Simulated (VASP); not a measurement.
A run of VASP 6.6.1 is set up as follows.

INCAR

```
SYSTEM = Bi
  ALGO = Fast
  EDIFF = 1E-6
  EDIFFG = -0.01
  ENCUT = 600
  GGA = PS
  IBRION = 2
  ISIF = 4
  ISMEAR = 0
  LASPH = .True.
  LCHARG = .False.
  LREAL = .False.
  LWAVE = .False.
  NELM = 100
  NSW = 50
  PREC = Accurate
  SIGMA = 0.1
```

Contents of KPOINTS:

```
k-points
0
Gamma
  12 12 10
  0 0 0
```

POSCAR

```
Bi
1.0
    4.1630903441      0.0000000000      0.0000000000
   -2.0815451720      3.6053419962      0.0000000000
    0.0000000000      0.0000000000      4.1655528694
Bi
2
Direct
    0.3333333333      0.6666666667      0.2500000000
    0.6666666667      0.3333333333      0.7500000000
```

Potentials or basis: VASP PAW PBE potentials, release 64 (Bi_d).

The run is started by

```console
$ cat potpaw_PBE.64/Bi_d/POTCAR > POTCAR
$ mpirun -np 1 vasp_std > vasp.out
```

Problem. Estimate the band gap on the k mesh.

Solution. Zero (bands 15 and 16 overlap by 3.40 eV).

Step by step:
| step | energy change (eV) | largest force (eV/Å) | pressure (GPa) | volume (Å³) |
| --- | --- | --- | --- | --- |
| 1 | 0.0000 | 0.0000 | 3.58 | 62.52 |
| 2 | -0.0012 | 0.0000 | 3.46 | 62.52 |
| 3 | -0.0021 | 0.0000 | 3.28 | 62.52 |

Caveat: the PAW data sets were made with another functional, which shifts forces and pressure a little; spin-orbit coupling is left out, which moves the levels of the heavy elements.

Time and hardware: the PBEsol cell relaxation behind this (2 atoms in its input) took 10 min of wall time on one MPI rank of Intel Xeon 8259CL. The host was shared with other jobs, which can slow a run.
